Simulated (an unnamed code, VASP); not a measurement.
Two plane-wave programs on Co

```xyz
4
Lattice="2.4706 0.0000 0.0000 -1.2353 2.1396 0.0000 0.0000 0.0000 8.0882" Properties=species:S:1:pos:R:3 pbc="T T T"
Co    1.2353    0.7132    6.0662
Co    0.0000    0.0000    4.0441
Co    0.0000    1.4264    2.0221
Co    0.0000    0.0000    0.0000
```

Alike in both runs: task single point; functional RPBE; dispersion D3(BJ); k mesh 12 × 12 × 4; occupations fermi-dirac, width 0.05 eV; collinear spin.

```csv
,VASP,unnamed code
version,VASP 6.6.1,unnamed code
potentials or method,"VASP PAW PBE potentials, release 64 (Co)",unnamed-code PAW
plane-wave cutoff (eV),520,420
valence electrons in the cell,36,68
```

|  | VASP | unnamed code | unnamed code less VASP |
| --- | --- | --- | --- |
| gap on the k mesh at the Fermi level (eV) | none | none | - |
| pressure (GPa) | -21.2 | -20.3 | +0.84 |
| traceless stress, the component that is largest in VASP (GPa) | -2.60 | -2.64 | -0.041 |
| net moment per atom (μB) | 1.65 | 1.67 | +0.011 |
| size of the moment on the site where the two differ most (μB) | 1.68 | 1.75 | +0.069 |

VASP's potentials were made for PBE, not for RPBE. Site moments also hang on the region over which each program counts them. A gap of «none» marks a metal or a gap that the smearing closes. VASP's potentials hold 36 valence electrons a cell and the unnamed code's 68, so a difference there can come from the potentials and not from the codes.

How long it took:

|  | VASP | unnamed code |
| --- | --- | --- |
| wall time | not given | 34 s |
| run on | 1 core | 2 threads |
| processor | AMD EPYC 9R45 (Zen 5) | Intel Xeon at 2.5 GHz (Skylake/Cascade Lake) |
| launch command | `mpirun -np 1 vasp_std > vasp.out` | `dft run input.yaml --threads 2 --pin off --max-ram 5120MiB --backend cpu --events-out ev --progress --plain --runs-dir out` |

Each time is that of a single run on a host shared with other jobs, which can slow it. A run may also have computed things that aren't shown. The unnamed code was a development build. These times show the scale of the cost.
